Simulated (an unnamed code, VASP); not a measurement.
Si7Ge: VASP beside the unnamed code

File POSCAR:

```
Si7Ge
1.0
    5.4679684304      0.0000000000      0.0000000000
    0.0000000000      5.4679684304      0.0000000000
    0.0000000000      0.0000000000      5.4679684304
Si Ge
7 1
Direct
    0.2589782116      0.2589782116      0.2589782116
   -0.0098040554      0.4981121653      0.4981121653
    0.4981121653      0.4981121653     -0.0098040554
    0.4981121653     -0.0098040554      0.4981121653
    0.7458443345      0.2424334902      0.7458443345
    0.7458443345      0.7458443345      0.2424334902
    0.2424334902      0.7458443345      0.7458443345
    0.0079190783      0.0079190783      0.0079190783
```

Contents of INCAR.step1:

```
SYSTEM = Si7Ge
  ALGO = Normal
  EDIFF = 1E-5
  ENCUT = 550
  GGA = PE
  GGA_COMPAT = .FALSE.
  ISMEAR = 0
  LASPH = .TRUE.
  LCHARG = .FALSE.
  LREAL = .FALSE.
  LWAVE = .TRUE.
  NBANDS = 31
  NELM = 120
  PREC = Accurate
  SIGMA = 0.05
```

INCAR.step2

```
SYSTEM = Si7Ge
  ALGO = Normal
  EDIFF = 1E-6
  ENCUT = 550
  GGA_COMPAT = .FALSE.
  ISIF = 2
  ISMEAR = 0
  ISTART = 1
  LASPH = .TRUE.
  LCHARG = .FALSE.
  LMIXTAU = .TRUE.
  LREAL = .FALSE.
  LWAVE = .FALSE.
  METAGGA = R2SCAN
  NBANDS = 31
  NELM = 120
  PREC = Accurate
  SIGMA = 0.05
```

File KPOINTS:

```
k-points
0
G
  6 6 6
  0 0 0
```

Input for the unnamed code:

```yaml
crystal:
  lattice:
    - [5.4679684304, 0.0, 0.0]
    - [0.0, 5.4679684304, 0.0]
    - [0.0, 0.0, 5.4679684304]
  atoms:
    - { symbol: Si, position: [0.2589782116, 0.2589782116, 0.2589782116] }
    - { symbol: Si, position: [-0.0098040554, 0.4981121653, 0.4981121653] }
    - { symbol: Si, position: [0.4981121653, 0.4981121653, -0.0098040554] }
    - { symbol: Si, position: [0.4981121653, -0.0098040554, 0.4981121653] }
    - { symbol: Si, position: [0.7458443345, 0.2424334902, 0.7458443345] }
    - { symbol: Si, position: [0.7458443345, 0.7458443345, 0.2424334902] }
    - { symbol: Si, position: [0.2424334902, 0.7458443345, 0.7458443345] }
    - { symbol: Ge, position: [0.0079190783, 0.0079190783, 0.0079190783] }
basis:
  ecutwfc: 500
kpoints:
  mp_grid: { grid: [6, 6, 6] }
hamiltonian:
  xc: r2scan
scf:
  occupations: { method: gaussian, width: 0.05 }
output:
  forces: true
  stress: true
  eigenvalues: true
  write_density: true
  write_potential: true
  elf: true
  volumetric_format: npy
```

Change from the starting cell: mode 4 (129.4 1/cm) frozen in, largest displacement +0.075 Å.

Alike in both runs: task single point; functional r2SCAN; k mesh 6 × 6 × 6; occupations gaussian, width 0.05 eV; no spin polarisation.

```csv
,VASP,unnamed code
version,VASP 6.6.1,unnamed code
potentials or method,"VASP PAW PBE potentials, release 64 (Si, Ge_d)","scalar-relativistic, plane waves, PAW"
plane-wave cutoff (eV),550,500
valence electrons in the cell,42,42
```

```csv
,VASP,unnamed code,unnamed code less VASP
gap on the k mesh at the Fermi level (eV),0.62,0.61,-0.010
least direct gap on the mesh (eV),0.62,0.61,-0.010
pressure (GPa),-0.3,-0.1,+0.18
"traceless stress, the component that is largest in VASP (GPa)",0.10,0.10,-0.001
rms of the force components (eV/Å),0.095,0.093,-0.0025
```

VASP's potentials were made for PBE, not for r2SCAN. Atom by atom the forces differ by 0.007 eV/Å (rms over components). The functional is the same, so the differences come from potentials, cutoffs and numerics.

Time and hardware:

|  | VASP | unnamed code |
| --- | --- | --- |
| wall time | not given | 19 s |
| run on | 1 core | 2 threads |
| processor | virtual AMD Turin | Arm Neoverse V2 |
| launch command | `mpirun -np 1 vasp_std > vasp.out` | `dft run input.yaml --threads 2 --pin off --max-ram 5120MiB --backend cpu --events-out ev --progress --plain --runs-dir out` |

Each time is that of a single run on a shared host, so it is rough. A time includes anything else that the run computed. The unnamed code was a development build.
